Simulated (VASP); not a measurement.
# Ge (Pm-3m) in VASP: a series of runs

Aim: see how the results for Ge move with the level of theory and the settings. Levels: r2SCAN, PBE. Tasks: electric field gradients.

Program: VASP 6.6.1. These are calculated values, not measurements. Logs are shortened: lines on timing, memory, paths and dates and some standing lists are left out, and cuts for length are marked.

## (1) The cell of the first run

The structure is cubic, space group Pm-3m (No. 221). Conventional cell: a = 2.748 Å, b = 2.748 Å, c = 2.748 Å, α = 90.00°, β = 90.00°, γ = 90.00°. Within 3.6 Å of Ge (site symmetry m-3m) lie 6 Ge at 2.75 Å.

This isn't the form of Ge at room conditions, which is diamond.

## (2) Electric field gradients, r2SCAN (20.75 Å³/atom)

Input file POSCAR:

```
Ge
1.0
    2.7477633094      0.0000000000      0.0000000000
    0.0000000000      2.7477633094      0.0000000000
    0.0000000000      0.0000000000      2.7477633094
Ge
1
Direct
    0.0000000000      0.0000000000      0.0000000000
```

Input file INCAR.step1:

```
PREC     = Accurate       # precision mode
ENCUT    = 450            # plane-wave cutoff, eV
ISMEAR   = -1             # smearing method
SIGMA    = 0.05           # smearing width, eV
LREAL    = F              # projectors in reciprocal space
LASPH    = T              # aspherical terms in the spheres
NELM     = 120            # most SCF steps
NBANDS   = 13             # bands
GGA      = PE             # functional
ALGO     = Normal         # electronic algorithm
EDIFF    = 1E-5           # SCF threshold, eV
LWAVE    = T              # write WAVECAR
LCHARG   = F              # write CHGCAR
GGA_COMPAT= F
```

Input file INCAR.step2:

```
PREC     = Accurate       # precision mode
ENCUT    = 450            # plane-wave cutoff, eV
EDIFF    = 1E-8           # SCF threshold, eV
ISMEAR   = -1             # smearing method
SIGMA    = 0.05           # smearing width, eV
LREAL    = F              # projectors in reciprocal space
LASPH    = T              # aspherical terms in the spheres
NELM     = 120            # most SCF steps
ALGO     = Normal         # electronic algorithm
ISIF     = 2              # what is computed and relaxed
LWAVE    = F              # write WAVECAR
LCHARG   = F              # write CHGCAR
METAGGA  = R2SCAN         # meta-GGA
LMIXTAU  = T            
LEFG     = T            
NBANDS   = 13             # bands
ISTART   = 1            
GGA_COMPAT= F
```

Input file KPOINTS:

```
Automatic mesh
0
Gamma
  13 13 13
```

Potentials or basis: VASP PAW PBE potentials, release 64 (Ge_d).

Run with:

```console
$ cat potpaw_PBE.64/Ge_d/POTCAR > POTCAR
$ cp INCAR.step1 INCAR
$ mpirun -np 1 vasp_std > vasp.out
$ cp INCAR.step2 INCAR
$ mpirun -np 1 vasp_std > vasp.out
```

OUTCAR:

```text
PREC = Accurate
   ENCUT = 450
   EDIFF = 1E-8
   ISMEAR = -1
   LREAL = F
   LASPH = T
   NELM = 120
   ISIF = 2
   METAGGA = R2SCAN
   ISTART = 1

 ion  position               nearest neighbor table
   1  0.000  0.000  0.000-

  LATTYP: Found a simple cubic cell.
 ALAT       =     2.7477633094

  Lattice vectors:

 A1 = (   2.7477633094,   0.0000000000,   0.0000000000)
 A2 = (   0.0000000000,   2.7477633094,   0.0000000000)
 A3 = (   0.0000000000,   0.0000000000,   2.7477633094)

Analysis of symmetry for initial positions (statically):
=====================================================================
 Subroutine PRICEL returns:
 Original cell was already a primitive cell.

 Routine SETGRP: Setting up the symmetry group for a
 simple cubic supercell.

 Subroutine GETGRP returns: Found 48 space group operations
 (whereof 48 operations were pure point group operations)
 out of a pool of 48 trial point group operations.

The static configuration has the point symmetry O_h .

Analysis of symmetry for dynamics (positions and initial velocities):
=====================================================================
 Subroutine PRICEL returns:
 Original cell was already a primitive cell.

 Routine SETGRP: Setting up the symmetry group for a
 simple cubic supercell.

 Subroutine GETGRP returns: Found 48 space group operations
 (whereof 48 operations were pure point group operations)
 out of a pool of 48 trial point group operations.

The dynamic configuration has the point symmetry O_h .

 Subroutine INISYM returns: Found 48 space group operations
 (whereof 48 operations are pure point group operations),
 and found     1 'primitive' translations

----------------------------------------------------------------------------------------

                                     Primitive cell

  volume of cell :      20.7462

  direct lattice vectors                    reciprocal lattice vectors
     2.747763309  0.000000000  0.000000000     0.363932365  0.000000000  0.000000000
     0.000000000  2.747763309  0.000000000     0.000000000  0.363932365  0.000000000
     0.000000000  0.000000000  2.747763309     0.000000000  0.000000000  0.363932365

  length of vectors
     2.747763309  2.747763309  2.747763309     0.363932365  0.363932365  0.363932365

  position of ions in fractional coordinates (direct lattice)
     0.000000000  0.000000000  0.000000000

  ion indices of the primitive-cell ions
   primitive index   ion index
                 1           1

----------------------------------------------------------------------------------------

 KPOINTS: Automatic mesh

Automatic generation of k-mesh.
 Grid dimensions read from file:
 generate k-points for:   13   13   13

 Generating k-lattice:

  Cartesian coordinates                     Fractional coordinates (reciprocal lattice)
     0.027994797  0.000000000  0.000000000     0.076923077  0.000000000  0.000000000
     0.000000000  0.027994797  0.000000000     0.000000000  0.076923077  0.000000000
     0.000000000  0.000000000  0.027994797     0.000000000  0.000000000  0.076923077

  Length of vectors
     0.027994797  0.027994797  0.027994797

  Shift w.r.t. Gamma in fractional coordinates (k-lattice)
     0.000000000  0.000000000  0.000000000

 Subroutine IBZKPT returns following result:
 ===========================================

 Found     84 irreducible k-points:

 Following reciprocal coordinates:
            Coordinates               Weight
  0.000000  0.000000  0.000000      1.000000
  0.076923  0.000000  0.000000      6.000000
  0.153846  0.000000  0.000000      6.000000
  0.230769  0.000000  0.000000      6.000000
  0.307692  0.000000  0.000000      6.000000
  0.384615  0.000000  0.000000      6.000000
[... 16 lines left out ...]
  0.307692  0.307692  0.000000     12.000000
  0.384615  0.307692  0.000000     24.000000
 [... further k-points ...]
   k-points           NKPTS =     84   k-points in BZ     NKDIM =     84   number of bands    NBANDS=     13
   number of dos      NEDOS =    301   number of ions     NIONS =      1
   total plane-waves  NPLWV =   8000
   dimension x,y,z NGX =    20 NGY =   20 NGZ =   20
   dimension x,y,z NGXF=    40 NGYF=   40 NGZF=   40
   ions per type =               1
   NGX,Y,Z   is equivalent  to a cutoff of  12.10, 12.10, 12.10 a.u.
   NGXF,Y,Z  is equivalent  to a cutoff of  24.20, 24.20, 24.20 a.u.
 SYSTEM =  unknown system
   PREC   = accura    normal or accurate (medium, high low for compatibility)
   ISTART =      1    job   : 0-new  1-cont  2-samecut
   ICHARG =      0    charge: 1-file 2-atom 10-const
   ISPIN  =      1    spin polarized calculation?
   LNONCOLLINEAR =      F non collinear calculations
   LSORBIT =      F    spin-orbit coupling
   LASPH  =      T    aspherical Exc in radial PAW
   ENCUT  =  450.0 eV  33.07 Ry    5.75 a.u.   4.75  4.75  4.75*2*pi/ulx,y,z
   NELM   =    120;   NELMIN=  2; NELMDL=  0     # of ELM steps
   EDIFF  = 0.1E-07   stopping-criterion for ELM
   LREAL  =      F    real-space projection
   EDIFFG = 0.1E-06   stopping-criterion for IOM
   NSW    =      0    number of steps for IOM
   IBRION =     -1    ionic relax: 0-MD 1-quasi-New 2-CG
   NFREE  =      0    steps in history (QN), initial steepest desc. (CG)
   ISIF   =      2    stress and relaxation
   ISYM   =      2    0-nonsym 1-usesym 2-fastsym
   POTIM  = 0.5000    time-step for ionic-motion
   TEBEG  =    0.0;   TEEND  =   0.0 temperature during run
   PSTRESS=    0.0 pullay stress
   NELECT =      14.0000    total number of electrons
   NUPDOWN=      -1.0000    fix difference up-down
   EMIN   =  10.00;   EMAX   =-10.00  energy-range for DOS
   EFERMI =   0.00;   METHOD = LEGACY
   ISMEAR =    -1;   SIGMA  =   0.05  broadening in eV -4-tet -1-fermi 0-gaus
   EFERMI_NEDOS =   21; number of points for ismear=-14 and -15
   IALGO  =     38    algorithm
   IMIX   =      4    mixing-type and parameters
     AMIX     =   0.40;   BMIX     =  1.00
     AMIX_MAG =   1.60;   BMIX_MAG =  1.00
  volume/ion in A,a.u.               =      20.75       140.00
  Fermi-wavevector in a.u.,A,eV,Ry     =   1.435946  2.713545 28.054420  2.061942
  Thomas-Fermi vector in A             =   2.555189
   LORBIT       =      0    0 simple, 1 ext, 2 COOP (PROOUT), +10 PAW based schemes
   METAGGA = R2SCAN    functional components
   LHFCALC =     F    Hartree Fock is set to
   AEXX    =    0.0000 exact exchange contribution
   IVDW    =     0    specifies the selected vdW correction
   LEPSILON=     F    determine dielectric tensor
   LRPA    =     F    only Hartree local field effects (RPA)
 non-spin polarized calculation
  energy-cutoff  :      450.00
  volume of cell :       20.75
 maximum number of plane-waves:       462
 NGX is ok and might be reduce to    20
   NGX =  9   NGY =  9   NGZ =  9

 number of electron      14.0000023 magnetization

 Free energy of the ion-electron system (eV)
  ---------------------------------------------------
  ext. energy  EPLUGINS =         0.00000000
  ---------------------------------------------------
  free energy    TOTEN  =       -13.50249299 eV

  energy without entropy =      -13.49921478  energy(sigma->0) =      -13.50085388

 E-fermi :   5.4194     XC(G=0): -11.6835

 val. band max:        5.4111002608   @ k =   0.3077   0.3077   0.2308
 cond. band min:       5.4729723361   @ k =   0.3077   0.3077   0.0000
 fundamental gap:      0.0618720752
 Fermi energy:         5.4193957002

 k-point     1 :       0.0000    0.0000    0.0000
  band No.  band energies     occupation
      1     -19.9915      2.00000
      2     -19.9915      2.00000
      3     -19.7584      2.00000
      4     -19.7584      2.00000
      5     -19.7584      2.00000
      6      -7.6396      2.00000
      7      12.0684      0.00000
      8      12.0684      0.00000
      9      12.0684      0.00000
     10      15.6989      0.00000
     11      15.6989      0.00000
     12      18.5700      0.00000
     13      34.7056      0.00000

 k-point     2 :       0.0769    0.0000    0.0000
  band No.  band energies     occupation
      1     -19.9908      2.00000
      2     -19.9811      2.00000
      3     -19.7618      2.00000
      4     -19.7618      2.00000
      5     -19.7581      2.00000
      6      -7.5222      2.00000
      7      10.4762      0.00000
      8      12.1805      0.00000
      9      12.1805      0.00000
     10      15.8030      0.00000
     11      16.8965      0.00000
     12      19.2715      0.00000
     13      31.9887      0.00000

 k-point     3 :       0.1538    0.0000    0.0000
  band No.  band energies     occupation
      1     -19.9888      2.00000
      2     -19.9522      2.00000
      3     -19.7712      2.00000
      4     -19.7712      2.00000
      5     -19.7571      2.00000
      6      -7.1714      2.00000
      7       7.9518      0.00000
      8      12.5098      0.00000
      9      12.5098      0.00000
     10      16.1131      0.00000
     11      17.8505      0.00000
     12      21.7357      0.00000
     13      29.3119      0.00000
[... 305 lines left out ...]
 k-point    23 :       0.3077    0.3077    0.0000
  band No.  band energies     occupation
      1     -19.9225      2.00000
      2     -19.8517      2.00000
      3     -19.7950      2.00000
      4     -19.7937      2.00000
      5     -19.7924      2.00000
      6      -3.9802      2.00000
      7       4.4606      2.00000
      8       5.4730      0.51022
      9      14.7364      0.00000
     10      15.3144      0.00000
     11      20.3229      0.00000
     12      26.1861      0.00000
     13      26.8485      0.00000

 k-point    24 :       0.3846    0.3077    0.0000
  band No.  band energies     occupation
      1     -19.9145      2.00000
      2     -19.8669      2.00000
      3     -19.8061      2.00000
      4     -19.7931      2.00000
      5     -19.7608      2.00000
      6      -3.0495      2.00000
      7       2.9598      2.00000
      8       5.8262      0.00059
      9      13.0567      0.00000
     10      15.9940      0.00000
     11      21.2617      0.00000
     12      24.8603      0.00000
     13      25.6515      0.00000

 [... further k-points ...]

------------------------ aborting loop because EDIFF is reached ----------------------------------------

  FORCE on cell =-STRESS in cart. coord.  units (eV):
  Direction    XX          YY          ZZ          XY          YZ          ZX
  --------------------------------------------------------------------------------------
  -------------------------------------------------------------------------------------
  Total       -0.6916864     -0.6916864     -0.6916864     -0.0000000      0.0000000      0.0000000
  in kB      -53.4172906    -53.4172906    -53.4172906     -0.0000000      0.0000000      0.0000000
  external PRESSURE =     -53.4172906 kB  Pullay stress =       0.0000000 kB

 VOLUME and BASIS-vectors are now :
 -----------------------------------------------------------------------------
  energy-cutoff  :      450.00
  volume of cell :       20.75
      direct lattice vectors                 reciprocal lattice vectors
     2.747763309  0.000000000  0.000000000     0.363932365  0.000000000  0.000000000
     0.000000000  2.747763309  0.000000000     0.000000000  0.363932365  0.000000000
     0.000000000  0.000000000  2.747763309     0.000000000  0.000000000  0.363932365

 POSITION                                       TOTAL-FORCE (eV/Angst)
 -----------------------------------------------------------------------------------
      0.00000      0.00000      0.00000         0.000000      0.000000      0.000000
 -----------------------------------------------------------------------------------
    total drift:                               -0.000000      0.000000      0.000000

  FREE ENERGIE OF THE ION-ELECTRON SYSTEM (eV)
  ---------------------------------------------------
  free  energy   TOTEN  =       -13.5024929872 eV

  energy  without entropy=      -13.4992147807  energy(sigma->0) =      -13.50085388

 Electric field gradients (V/A^2)
---------------------------------------------------------------------
 ion       V_xx      V_yy      V_zz      V_xy      V_xz      V_yz
---------------------------------------------------------------------
   1       0.000     0.000     0.000    -0.000     0.000     0.000
---------------------------------------------------------------------

 Electric field gradients after diagonalization (V/A^2)
 (convention: |V_zz| > |V_xx| > |V_yy|)
----------------------------------------------------------------------
 ion       V_xx      V_yy      V_zz     asymmetry (V_yy - V_xx)/ V_zz
----------------------------------------------------------------------
   1       0.000     0.000     0.000      -0.026
----------------------------------------------------------------------

           NMR quadrupolar parameters

 Cq : quadrupolar parameter    Cq=e*Q*V_zz/h
 eta: asymmetry parameters     (V_yy - V_xx)/ V_zz
 Q  : nuclear electric quadrupole moment in mb (millibarn)
----------------------------------------------------------------------
 ion       Cq(MHz)       eta       Q (mb)
----------------------------------------------------------------------
   1       0.000      -0.026       1.000
----------------------------------------------------------------------
```

It took 64 s on 1 thread of Intel Xeon 8481C, shared host; peak memory 0.13 GiB.

What came out:

```
Free energy                             : -13.5025 eV
Pressure                                : -5.3 GPa
Band gap on the k mesh                  : zero (bands 7 and 8 overlap by 9.01 eV)
Largest electric field gradient by atom : under 0.05 V/Å² on every atom
```

Caveat: the cell stands under tension; the PAW data sets were made with another functional, which shifts forces and pressure a little.

[end of part 1 of 2]

The gap in the log of VASP goes by the Fermi energy; the results here count the filled bands.